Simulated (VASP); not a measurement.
Here is a VASP 6.6.1 calculation.

File INCAR:

```
PREC = Accurate
ENCUT = 520
EDIFF = 1E-6
ISMEAR = -1
SIGMA = 0.05
LREAL = F
LASPH = T
NELM = 120
ALGO = Normal
ISIF = 2
LWAVE = F
LCHARG = T
GGA = PS
LELF = T
LVHAR = T
NBANDS = 86
GGA_COMPAT = F
```

The input KPOINTS:

```
Automatic mesh
0
Gamma
  6 6 1
```

POSCAR

```
In3Ga5N8
1.0
    2.4933920000      2.4933920000      0.0000000000
   -2.4933920000      2.4933920000      0.0000000000
    0.0000000000      0.0000000000     17.1936580871
Ga In N
5 3 8
Direct
    0.0000000000      0.0000000000      0.0013400000
    0.0000000000      0.0000000000      0.2274900000
    0.0000000000      0.0000000000      0.4536410000
    0.5000000000      0.5000000000      0.1142080000
    0.5000000000      0.5000000000      0.3407720000
    0.0000000000      0.0000000000      0.7274910000
    0.5000000000      0.5000000000      0.5825930000
    0.5000000000      0.5000000000      0.8723890000
    0.5000000000      0.0000000000      0.0578690000
    0.5000000000      0.0000000000      0.2840890000
    0.5000000000      0.0000000000      0.5098030000
    0.5000000000      0.0000000000      0.7999740000
    0.0000000000      0.5000000000      0.1708960000
    0.0000000000      0.5000000000      0.3971160000
    0.0000000000      0.5000000000      0.6550120000
    0.0000000000      0.5000000000      0.9451830000
```

Potentials or basis: VASP PAW PBE potentials, release 64 (Ga_d, In_d, N).

Run with:

```console
$ cat potpaw_PBE.64/Ga_d/POTCAR potpaw_PBE.64/In_d/POTCAR potpaw_PBE.64/N/POTCAR > POTCAR
$ mpirun -np 1 vasp_std > vasp.out
```

Task: Predict the band gap on the k mesh.

Result: 0.19 eV.

Task: Predict the largest force.

Result: 0.021 eV/Å.

Stress tensor (GPa, compression positive):
```
-11.39   0.00   0.00
  0.00 -11.39   0.00
  0.00   0.00   0.05
```

Caveat: semilocal functionals underestimate gaps, and a narrow one can read as zero; the PAW data sets were made with another functional, which shifts forces and pressure a little; spin-orbit coupling is left out, which moves the levels of the heavy elements.

Time and hardware: the PBEsol single point behind this (16 atoms in its input) took 7.2 min of wall time on one MPI rank of AMD EPYC 9755. The host was shared with other jobs.
